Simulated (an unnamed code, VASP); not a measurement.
## One calculation of InGaN2, two programs

```
CELL_PARAMETERS angstrom
3.32088 0.00000 0.00000
-1.66044 2.87597 0.00000
0.00000 0.00000 10.90115
ATOMIC_POSITIONS crystal
In 0.33333 0.66667 0.99084
In 0.66667 0.33333 0.26095
Ga 0.33333 0.66667 0.51165
Ga 0.66667 0.33333 0.74160
N 0.33333 0.66667 0.18546
N 0.33333 0.66667 0.68851
N 0.66667 0.33333 0.45845
N 0.66667 0.33333 0.91654
```

Alike in both runs: task relaxation of cell and atoms; functional LDA; k mesh 12 × 12 × 4; occupations gaussian, width 0.02 eV; no spin polarisation.

|  | VASP | unnamed code |
| --- | --- | --- |
| version | VASP 6.6.1 | unnamed code |
| potentials or method | VASP PAW LDA potentials, release 64 (In_d, Ga_d, N) | scalar-relativistic, plane waves, PAW |
| plane-wave cutoff (eV) | 600 | 420 |
| valence electrons in the cell | 72 | 72 |

```tsv
	VASP	unnamed code	unnamed code less VASP
gap on the k mesh at the Fermi level, each at its own relaxed structure (eV)	0.34	0.36	+0.015
relaxed volume (Å³/atom)	13.07	13.02	-0.052
```

The unnamed code warns that its potentials were made for another functional, while VASP's fit it. LDA's correlation is that of Perdew and Zunger in VASP and of Perdew and Wang (1992) in the unnamed code.

How long it took:

- unnamed code: 23 s of wall time on 4 threads of an Intel Xeon 6975P-C (Granite Rapids), started by `dft run input.yaml --threads 4 --pin off --max-ram 12288MiB --backend cpu --events-out ev --progress --plain --runs-dir out`.

Each run was timed once on a shared host, so it is rough. The unnamed code's time covers its whole relaxation, of 6 steps. The unnamed code was a development build.
